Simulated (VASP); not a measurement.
Write the native input for VASP 6.6.1 that does the following.

```yaml
Task: single point
Functional: LDA
Potentials_or_basis: VASP PAW LDA potentials, release 64 (N)
Cutoff: 520 eV
k_mesh: 1 × 1 × 1
Occupations: gaussian, width 0.01 eV
Spin: no spin polarisation
Dipole_correction: no
Further_INCAR_settings: ALGO = Normal; EDIFF = 1e-06; NBANDS = 12; NELMDL = -8
```

The structure of N2 lies in POSCAR:

```
N
1.0
   12.0000000000      0.0000000000      0.0000000000
    0.0000000000     12.2000000000      0.0000000000
    0.0000000000      0.0000000000     12.4000000000
N
2
Direct
    0.5000000000      0.5000000000      0.4559186023
    0.5000000000      0.5000000000      0.5440813977
```

These files were run (other wordings do the same):

INCAR

```
ALGO = Normal
EDIFF = 1E-6
ENCUT = 520
GGA_COMPAT = F
ISIF = 2
ISMEAR = 0
LASPH = T
LCHARG = F
LREAL = F
LWAVE = F
NBANDS = 12
NELM = 120
NELMDL = -8
PREC = Accurate
SIGMA = 0.01
```

KPOINTS

```
k-points
0
Gamma
  1 1 1
```

Potentials or basis: VASP PAW LDA potentials, release 64 (N).

Launch:

```bash
$ cat potpaw_LDA.64/N/POTCAR > POTCAR
$ mpirun -np 1 vasp_gam > vasp.out
```

It gave:

```
Largest force                   : 1.539 eV/Å
Gap between the frontier levels : 8.21 eV
```

Caveat: the standard files for N, O and F lose accuracy on very short bonds.

Wall time 110 s on 1 thread of Intel Xeon 8259CL, on a shared host, peak memory 0.8 GiB.
